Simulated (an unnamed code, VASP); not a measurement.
Two plane-wave programs on Hf8H2CO18

The input INCAR:

```
SYSTEM = Hf8H2CO18
PREC = Accurate
ENCUT = 520
EDIFF = 1E-6
ISMEAR = 0
SIGMA = 0.05
LREAL = .False.
LASPH = .True.
NELM = 120
ALGO = Normal
ISIF = 2
LWAVE = .False.
LCHARG = .False.
LDIPOL = .True.
IDIPOL = 3
DIPOL = 0.5 0.5 0.442
GGA = PE
IVDW = 12
NBANDS = 117
GGA_COMPAT = .False.
NELMDL = -8
```

The input KPOINTS:

```
regular mesh
0
Gamma
  2 3 1
  0 0 0
```

File POSCAR:

```
Hf8H2CO18
1.0
    7.1747300957      0.0000000000      0.0000000000
    0.0000000000      6.3274197349      0.0000000000
    0.0000000000      0.0000000000     24.9955884623
O Hf C H
18 8 1 2
Direct
    0.2500000000      0.5267463580      0.3200564776
    0.7500000000      0.5267463580      0.3200564776
    0.0000000000      0.9554113506      0.3324850230
    0.5000000000      0.9554113506      0.3324850230
    0.2500000000      0.1874655942      0.3791686374
    0.7500000000      0.1874655942      0.3791686374
    0.0000000000      0.6161305868      0.3915971828
    0.5000000000      0.6161305868      0.3915971828
    0.2429806223      0.8438415535      0.4368329647
    0.7673933447      0.8577796717      0.4402903219
   -0.0018065854      0.2708625376      0.4498061694
    0.4981469094      0.2656520627      0.4389200404
    0.2681580821      0.4877714724      0.4938019213
    0.7277271257      0.5048878234      0.4883211704
    0.0574779038      0.9152855002      0.5171291021
    0.4922819649      0.9707942213      0.5064645078
    0.8061386204      0.1962729355      0.5575931267
    0.9780773987      0.4979407005      0.5624776638
    0.2500000000      0.8214384724      0.3558268302
    0.7500000000      0.8214384724      0.3558268302
    0.0000000000      0.3214384724      0.3558268302
    0.5000000000      0.3214384724      0.3558268302
    0.2593779525      0.1448677614      0.4683015357
    0.7320081003      0.1567577133      0.4728546666
   -0.0002081744      0.6209960255      0.4747481222
    0.4935061917      0.6726095834      0.4713395851
    0.8883025737      0.3469893444      0.5822384270
    1.0162362330     -0.0686452449      0.5538539608
    0.8798494288      0.3391207279      0.6264712519
```

Input for the unnamed code:

```yaml
crystal:
  lattice:
    - [7.1747300957, 0.0, 0.0]
    - [0.0, 6.3274197349, 0.0]
    - [0.0, 0.0, 24.9955884623]
  atoms:
    - { symbol: O, position: [0.25, 0.526746358, 0.3200564776] }
    - { symbol: O, position: [0.75, 0.526746358, 0.3200564776] }
    - { symbol: O, position: [0.0, 0.9554113506, 0.332485023] }
    - { symbol: O, position: [0.5, 0.9554113506, 0.332485023] }
    - { symbol: Hf, position: [0.25, 0.8214384724, 0.3558268302] }
    - { symbol: Hf, position: [0.75, 0.8214384724, 0.3558268302] }
    - { symbol: Hf, position: [0.0, 0.3214384724, 0.3558268302] }
    - { symbol: Hf, position: [0.5, 0.3214384724, 0.3558268302] }
    - { symbol: O, position: [0.25, 0.1874655942, 0.3791686374] }
    - { symbol: O, position: [0.75, 0.1874655942, 0.3791686374] }
    - { symbol: O, position: [0.0, 0.6161305868, 0.3915971828] }
    - { symbol: O, position: [0.5, 0.6161305868, 0.3915971828] }
    - { symbol: O, position: [0.2429806223, 0.8438415535, 0.4368329647] }
    - { symbol: O, position: [0.7673933447, 0.8577796717, 0.4402903219] }
    - { symbol: O, position: [-0.0018065854, 0.2708625376, 0.4498061694] }
    - { symbol: O, position: [0.4981469094, 0.2656520627, 0.4389200404] }
    - { symbol: Hf, position: [0.2593779525, 0.1448677614, 0.4683015357] }
    - { symbol: Hf, position: [0.7320081003, 0.1567577133, 0.4728546666] }
    - { symbol: Hf, position: [-0.0002081744, 0.6209960255, 0.4747481222] }
    - { symbol: Hf, position: [0.4935061917, 0.6726095834, 0.4713395851] }
    - { symbol: O, position: [0.2681580821, 0.4877714724, 0.4938019213] }
    - { symbol: O, position: [0.7277271257, 0.5048878234, 0.4883211704] }
    - { symbol: O, position: [0.0574779038, 0.9152855002, 0.5171291021] }
    - { symbol: O, position: [0.4922819649, 0.9707942213, 0.5064645078] }
    - { symbol: O, position: [0.8061386204, 0.1962729355, 0.5575931267] }
    - { symbol: C, position: [0.8883025737, 0.3469893444, 0.582238427] }
    - { symbol: O, position: [0.9780773987, 0.4979407005, 0.5624776638] }
    - { symbol: H, position: [1.016236233, -0.0686452449, 0.5538539608] }
    - { symbol: H, position: [0.8798494288, 0.3391207279, 0.6264712519] }
basis:
  ecutwfc: 420
kpoints:
  mp_grid: { grid: [2, 3, 1] }
hamiltonian:
  xc: pbe
  dispersion: d3bj
scf:
  occupations: { method: gaussian, width: 0.05 }
output:
  forces: true
  eigenvalues: true
  write_density: true
  volumetric_format: npy
efield:
  axis: 3
  dipole_correction: true
  ramp_width: 0.04
```

Alike in both runs: task single point; functional PBE; dispersion D3(BJ); k mesh 2 × 3 × 1; occupations gaussian, width 0.05 eV; no spin polarisation.

```csv
,VASP,unnamed code
version,VASP 6.6.1,unnamed code
potentials or method,"VASP PAW PBE potentials, release 64 (O, Hf_pv, C, H)","scalar-relativistic, plane waves, PAW"
plane-wave cutoff (eV),520,420
valence electrons in the cell,194,322
```

```tsv
	VASP	unnamed code	unnamed code less VASP
gap on the k mesh at the Fermi level (eV)	3.76	3.78	+0.026
least direct gap on the mesh (eV)	3.79	3.82	+0.030
rms of the force components (eV/Å)	0.412	0.406	-0.0068
```

VASP's potentials hold 194 valence electrons a cell and the unnamed code's 322, so a difference there can come from the potentials and not from the codes.

The k mesh is coarse, so the values compare programs but aren't converged. Spin-orbit coupling is off throughout. Noted on VASP's run: the standard files for N, O and F lose accuracy on very short bonds.

Time and hardware:

- unnamed code: 33 s of wall time on 4 threads of an Intel Xeon at 2.7 GHz, started by `dft run input.yaml --threads 4 --pin off --max-ram 10240MiB --backend cpu --events-out ev --progress --plain --runs-dir out`.

Each time is that of a single run on a shared host, so it is rough. A run may also have computed things that aren't shown. The unnamed code was a development build.
